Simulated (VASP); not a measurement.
# Rb in VASP: single point with PBE

Aim: the single point of Rb with PBE.

All numbers are computed with VASP 6.6.1; they aren't measurements. Logs are shortened: lines on timing, memory, paths and dates and some standing lists are left out, and cuts for length are marked.

### 1 The cell of the first run

The cell holds a slab with vacuum, 4 atoms: a = 5.088 Å, b = 5.088 Å, c = 32.663 Å, α = 90.00°, β = 90.00°, γ = 120.00°.

### 2 Single point, PBE

Contents of INCAR:

```
SYSTEM = Rb
ALGO = Normal ; DIPOL = 0.5 0.5 0.500
EDIFF = 1E-6 ; ENCUT = 520
GGA = PE ; IDIPOL = 3
ISIF = 2 ; ISMEAR = 0
LASPH = .TRUE. ; LCHARG = .TRUE.
LDIPOL = .TRUE. ; LELF = .TRUE.
LREAL = .FALSE. ; LVACPOTAV = .TRUE.
LVHAR = .TRUE. ; LWAVE = .FALSE.
NBANDS = 26 ; NELM = 60
PREC = Accurate ; SIGMA = 0.1
```

Contents of KPOINTS:

```
k-points
0
G
  21 21 1
  0 0 0
```

Contents of POSCAR:

```
Rb
1.0
    5.0882069800      0.0000000000      0.0000000000
   -2.5441034900      4.4065165000      0.0000000000
    0.0000000000      0.0000000000     32.6630871149
Rb
4
Direct
    0.6666666665      0.3333333335      0.3061559970
    0.3333333335      0.6666666670      0.4353853323
    0.6666666665      0.3333333335      0.5646146677
    0.3333333335      0.6666666670      0.6938440030
```

Potentials or basis: VASP PAW PBE potentials, release 64 (Rb_sv).

Run with:

```
> cat potpaw_PBE.64/Rb_sv/POTCAR > POTCAR
> mpirun -np 1 vasp_std > vasp.out
```

OUTCAR:

```text
SYSTEM = Rb
   EDIFF = 1E-6
   ENCUT = 520
   GGA = PE
   ISIF = 2
   ISMEAR = 0
   LASPH = .TRUE.
   LREAL = .FALSE.
   NELM = 60
   PREC = Accurate

 ion  position               nearest neighbor table
   1  0.667  0.333  0.306-   2 5.14   2 5.14   2 5.14
   2  0.333  0.667  0.435-   1 5.14   1 5.14   1 5.14   3 5.14   3 5.14   3 5.14
   3  0.667  0.333  0.565-   4 5.14   4 5.14   4 5.14   2 5.14   2 5.14   2 5.14
   4  0.333  0.667  0.694-   3 5.14   3 5.14   3 5.14

  LATTYP: Found a hexagonal cell.
 ALAT       =     5.0882069800
 C/A-ratio  =     6.4193707613

  Lattice vectors:

 A1 = (   5.0882069800,   0.0000000000,   0.0000000000)
 A2 = (  -2.5441034900,   4.4065165000,   0.0000000000)
 A3 = (   0.0000000000,   0.0000000000,  32.6630871149)

Analysis of symmetry for initial positions (statically):
=====================================================================
 Subroutine PRICEL returns:
 Original cell was already a primitive cell.

 Routine SETGRP: Setting up the symmetry group for a
 hexagonal supercell.

 Subroutine GETGRP returns: Found 12 space group operations
 (whereof 12 operations were pure point group operations)
 out of a pool of 24 trial point group operations.

The static configuration has the point symmetry D_3d.

Analysis of symmetry for dynamics (positions and initial velocities):
=====================================================================
 Subroutine PRICEL returns:
 Original cell was already a primitive cell.

 Routine SETGRP: Setting up the symmetry group for a
 hexagonal supercell.

 Subroutine GETGRP returns: Found 12 space group operations
 (whereof 12 operations were pure point group operations)
 out of a pool of 24 trial point group operations.

The dynamic configuration has the point symmetry D_3d.

 Subroutine INISYM returns: Found 12 space group operations
 (whereof 12 operations are pure point group operations),
 and found     1 'primitive' translations

----------------------------------------------------------------------------------------

                                     Primitive cell

  volume of cell :     732.3478

  direct lattice vectors                    reciprocal lattice vectors
     5.088206980  0.000000000  0.000000000     0.196532886  0.113468314  0.000000000
    -2.544103490  4.406516500  0.000000000     0.000000000  0.226936629  0.000000000
     0.000000000  0.000000000 32.663087115     0.000000000  0.000000000  0.030615600

  length of vectors
     5.088206980  5.088206976 32.663087115     0.226936629  0.226936629  0.030615600

  position of ions in fractional coordinates (direct lattice)
     0.666666666  0.333333334  0.306155997
     0.333333334  0.666666667  0.435385332
     0.666666666  0.333333334  0.564614668
     0.333333334  0.666666667  0.693844003

  ion indices of the primitive-cell ions
   primitive index   ion index
                 1           1
                 2           2
                 3           3
                 4           4

----------------------------------------------------------------------------------------

 KPOINTS: k-points

Automatic generation of k-mesh.
 Grid dimensions read from file:
 generate k-points for:   21   21    1

 Generating k-lattice:

  Cartesian coordinates                     Fractional coordinates (reciprocal lattice)
     0.009358709  0.005403253  0.000000000     0.047619048 -0.000000000  0.000000000
     0.000000000  0.010806506  0.000000000     0.000000000  0.047619048  0.000000000
     0.000000000  0.000000000  0.030615600     0.000000000  0.000000000  1.000000000

  Length of vectors
     0.010806506  0.010806506  0.030615600

  Shift w.r.t. Gamma in fractional coordinates (k-lattice)
     0.000000000  0.000000000  0.000000000

 Subroutine IBZKPT returns following result:
 ===========================================

 Found     48 irreducible k-points:

 Following reciprocal coordinates:
            Coordinates               Weight
  0.000000  0.000000  0.000000      1.000000
  0.047619 -0.000000  0.000000      6.000000
  0.095238  0.000000  0.000000      6.000000
  0.142857  0.000000  0.000000      6.000000
  0.190476  0.000000  0.000000      6.000000
  0.238095  0.000000  0.000000      6.000000
[... 16 lines left out ...]
  0.142857  0.095238  0.000000     12.000000
  0.190476  0.095238  0.000000     12.000000
 [... further k-points ...]
   k-points           NKPTS =     48   k-points in BZ     NKDIM =     48   number of bands    NBANDS=     26
   number of dos      NEDOS =    301   number of ions     NIONS =      4
   total plane-waves  NPLWV = 400000
   dimension x,y,z NGX =    40 NGY =   40 NGZ =  250
   dimension x,y,z NGXF=    80 NGYF=   80 NGZF=  500
   ions per type =               4
   NGX,Y,Z   is equivalent  to a cutoff of  13.07, 13.07, 12.72 a.u.
   NGXF,Y,Z  is equivalent  to a cutoff of  26.14, 26.14, 25.45 a.u.
 SYSTEM =  Rb
   PREC   = accura    normal or accurate (medium, high low for compatibility)
   ISTART =      0    job   : 0-new  1-cont  2-samecut
   ICHARG =      2    charge: 1-file 2-atom 10-const
   ISPIN  =      1    spin polarized calculation?
   LNONCOLLINEAR =      F non collinear calculations
   LSORBIT =      F    spin-orbit coupling
   LASPH  =      T    aspherical Exc in radial PAW
   ENCUT  =  520.0 eV  38.22 Ry    6.18 a.u.   9.46  9.46 60.73*2*pi/ulx,y,z
   NELM   =     60;   NELMIN=  2; NELMDL= -5     # of ELM steps
   EDIFF  = 0.1E-05   stopping-criterion for ELM
   LREAL  =      F    real-space projection
[... 7 lines left out ...]
   TEBEG  =    0.0;   TEEND  =   0.0 temperature during run
   PSTRESS=    0.0 pullay stress
   NELECT =      36.0000    total number of electrons
   NUPDOWN=      -1.0000    fix difference up-down
   EMIN   =  10.00;   EMAX   =-10.00  energy-range for DOS
   EFERMI =   0.00;   METHOD = LEGACY
   ISMEAR =     0;   SIGMA  =   0.10  broadening in eV -4-tet -1-fermi 0-gaus
   EFERMI_NEDOS =   21; number of points for ismear=-14 and -15
   IALGO  =     38    algorithm
   IMIX   =      4    mixing-type and parameters
     AMIX     =   0.40;   BMIX     =  1.00
     AMIX_MAG =   1.60;   BMIX_MAG =  1.00
  volume/ion in A,a.u.               =     183.09      1235.53
  Fermi-wavevector in a.u.,A,eV,Ry     =   0.599703  1.133275  4.893256  0.359644
  Thomas-Fermi vector in A             =   1.651285
   LORBIT       =      0    0 simple, 1 ext, 2 COOP (PROOUT), +10 PAW based schemes
   GGA     = PE    functional components
   LHFCALC =     F    Hartree Fock is set to
   AEXX    =    0.0000 exact exchange contribution
   IVDW    =     0    specifies the selected vdW correction
   LEPSILON=     F    determine dielectric tensor
   LRPA    =     F    only Hartree local field effects (RPA)
 non-spin polarized calculation
 Gauss-broadening in eV      SIGMA  =   0.10
  energy-cutoff  :      520.00
  volume of cell :      732.35
 maximum number of plane-waves:     19813
 NGX is ok and might be reduce to    40

 number of electron      36.0000000 magnetization

 dipolmoment           0.000000      0.000000     -0.000000 electrons x Angstroem

 Free energy of the ion-electron system (eV)
  ---------------------------------------------------
  ext. energy  EPLUGINS =         0.00000000
  ---------------------------------------------------
  free energy    TOTEN  =        -3.53515332 eV

  energy without entropy =       -3.51438600  energy(sigma->0) =       -3.52476966

 E-fermi :  -1.0958     XC(G=0):  -3.1794

 val. band max:       -1.1017858732   @ k =   0.3333   0.1905   0.0000
 cond. band min:      -1.0945391601   @ k =   0.2857   0.0952   0.0000
 fundamental gap:      0.0072467130
 Fermi energy:        -1.0957812810

 k-point     1 :       0.0000    0.0000    0.0000
  band No.  band energies     occupation
      1     -30.1598      2.00000
      2     -30.1598      2.00000
      3     -30.0048      2.00000
      4     -30.0034      2.00000
      5     -14.2653      2.00000
      6     -14.2649      2.00000
[... 18 lines left out ...]
     25       1.1453      0.00000
     26       1.7593      0.00000

 k-point     2 :       0.0476   -0.0000    0.0000
  band No.  band energies     occupation
      1     -30.1597      2.00000
      2     -30.1597      2.00000
      3     -30.0047      2.00000
      4     -30.0033      2.00000
      5     -14.2651      2.00000
      6     -14.2647      2.00000
[... 18 lines left out ...]
     25       1.1603      0.00000
     26       1.7717      0.00000

 k-point     3 :       0.0952    0.0000    0.0000
  band No.  band energies     occupation
      1     -30.1596      2.00000
      2     -30.1596      2.00000
      3     -30.0046      2.00000
      4     -30.0032      2.00000
      5     -14.2644      2.00000
      6     -14.2641      2.00000
[... 18 lines left out ...]
     25       1.2045      0.00000
     26       1.8102      0.00000

 k-point     4 :       0.1429    0.0000    0.0000
  band No.  band energies     occupation
      1     -30.1594      2.00000
      2     -30.1594      2.00000
      3     -30.0043      2.00000
      4     -30.0030      2.00000
      5     -14.2634      2.00000
      6     -14.2631      2.00000
[... 18 lines left out ...]
     25       1.2749      0.00000
     26       1.7070      0.00000
[... 496 lines left out ...]
      1     -30.1592      2.00000
      2     -30.1592      2.00000
      3     -30.0042      2.00000
      4     -30.0029      2.00000
      5     -14.2628      2.00000
      6     -14.2625      2.00000
[... 18 lines left out ...]
     25       1.3147      0.00000
     26       1.6019      0.00000

 k-point    23 :       0.1429    0.0952    0.0000
  band No.  band energies     occupation
      1     -30.1590      2.00000
      2     -30.1590      2.00000
      3     -30.0038      2.00000
      4     -30.0027      2.00000
      5     -14.2615      2.00000
      6     -14.2613      2.00000
[... 18 lines left out ...]
     25       1.3515      0.00000
     26       1.3992      0.00000

 k-point    24 :       0.1905    0.0952    0.0000
  band No.  band energies     occupation
      1     -30.1587      2.00000
      2     -30.1587      2.00000
      3     -30.0035      2.00000
      4     -30.0024      2.00000
      5     -14.2601      2.00000
      6     -14.2600      2.00000
[... 18 lines left out ...]
     25       1.1970      0.00000
     26       1.3333      0.00000

 [... further k-points ...]
[... 5 lines left out ...]
  --------------------------------------------------------------------------------------
  -------------------------------------------------------------------------------------
  Total       -0.3045539     -0.3045539     -0.2528862      0.0000000      0.0000000      0.0000000
  in kB       -0.6662809     -0.6662809     -0.5532460      0.0000000      0.0000000      0.0000000
  external PRESSURE =      -0.6286026 kB  Pullay stress =       0.0000000 kB

 VOLUME and BASIS-vectors are now :
 -----------------------------------------------------------------------------
  energy-cutoff  :      520.00
  volume of cell :      732.35
      direct lattice vectors                 reciprocal lattice vectors
     5.088206980  0.000000000  0.000000000     0.196532886  0.113468314  0.000000000
    -2.544103490  4.406516500  0.000000000     0.000000000  0.226936629  0.000000000
     0.000000000  0.000000000 32.663087115     0.000000000  0.000000000  0.030615600

 POSITION                                       TOTAL-FORCE (eV/Angst)
 -----------------------------------------------------------------------------------
      2.54410      1.46884     10.00000         0.000000      0.000000      0.021696
      0.00000      2.93768     14.22103         0.000000      0.000000     -0.006178
      2.54410      1.46884     18.44206        -0.000000     -0.000000      0.006178
      0.00000      2.93768     22.66309        -0.000000     -0.000000     -0.021696
 -----------------------------------------------------------------------------------
    total drift:                                0.000002     -0.000003      0.000000

  FREE ENERGIE OF THE ION-ELECTRON SYSTEM (eV)
  ---------------------------------------------------
  free  energy   TOTEN  =        -3.5351533189 eV

  energy  without entropy=       -3.5143860004  energy(sigma->0) =       -3.52476966

 vacuum level on the upper side and lower side of the slab         1.182         1.182
```

It took 36 min on 1 thread of Intel Xeon 8259CL, shared host; peak memory 1.2 GiB.

What came out:

```
Free energy            : -3.5352 eV
Largest force          : 0.022 eV/Å
Band gap on the k mesh : zero (bands 18 and 19 overlap by 1.85 eV)
```

Forces on the atoms (eV/Å):
```
Rb   0.000  0.000  0.022
Rb   0.000  0.000 -0.006
Rb   0.000  0.000  0.006
Rb   0.000  0.000 -0.022
```
